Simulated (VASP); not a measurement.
Write the native input for VASP 6.6.1 that does the following.

```
Task                   : single point
Functional             : PBE
Potentials or basis    : VASP PAW PBE potentials, release 64 (Mn_pv, O)
Cutoff                 : 520 eV
k mesh                 : 6 × 6 × 10
Occupations            : fermi-dirac, width 0.05 eV
Spin                   : no spin polarisation
Dipole correction      : no
Further INCAR settings : ALGO = Normal; EDIFF = 1e-07; NBANDS = 34
```

The structure of MnO2 (Pyrolusite) lies in POSCAR:

```
MnO2
1.0
    4.3983000000      0.0000000000      0.0000000000
    0.0000000000      4.3983000000      0.0000000000
    0.0000000000      0.0000000000      2.8730000000
Mn O
2 4
Direct
    0.0000000000      0.0000000000      0.0000000000
    0.5000000000      0.5000000000      0.5000000000
    0.3051500000      0.3051500000      0.0000000000
    0.1948500000      0.8051500000      0.5000000000
    0.6948500000      0.6948500000      0.0000000000
    0.8051500000      0.1948500000      0.5000000000
```

These files were run (other wordings do the same):

INCAR

```
SYSTEM = MnO2
PREC = Accurate
ENCUT = 520
EDIFF = 1E-7
ISMEAR = -1
SIGMA = 0.05
LREAL = .False.
LASPH = .True.
NELM = 80
ALGO = Normal
ISIF = 2
LWAVE = .False.
LCHARG = .False.
GGA = PE
NBANDS = 34
```

KPOINTS

```
Automatic mesh
0
Gamma
  6 6 10
  0 0 0
```

Potentials or basis: VASP PAW PBE potentials, release 64 (Mn_pv, O).

Run with:

```console
$ cat potpaw_PBE.64/Mn_pv/POTCAR potpaw_PBE.64/O/POTCAR > POTCAR
$ mpirun -np 1 vasp_std > vasp.out
```

It gave:

The pressure is -5.1 GPa, the largest force is 0.281 eV/Å and the band gap on the k mesh is zero (band 25 reaches 5.68 eV, above the bottom of band 26 at 4.73 eV).

Caveat: the run has no spin polarisation; semilocal functionals often make such compounds metallic where correlation or magnetic order opens a gap, which also shifts bond lengths.

Wall time 45 s on 1 thread of Intel(R) Xeon(R) Platinum 8481C CPU @ 2.70GHz (Sapphire Rapids) (shared host), peak memory 0.23 GiB.
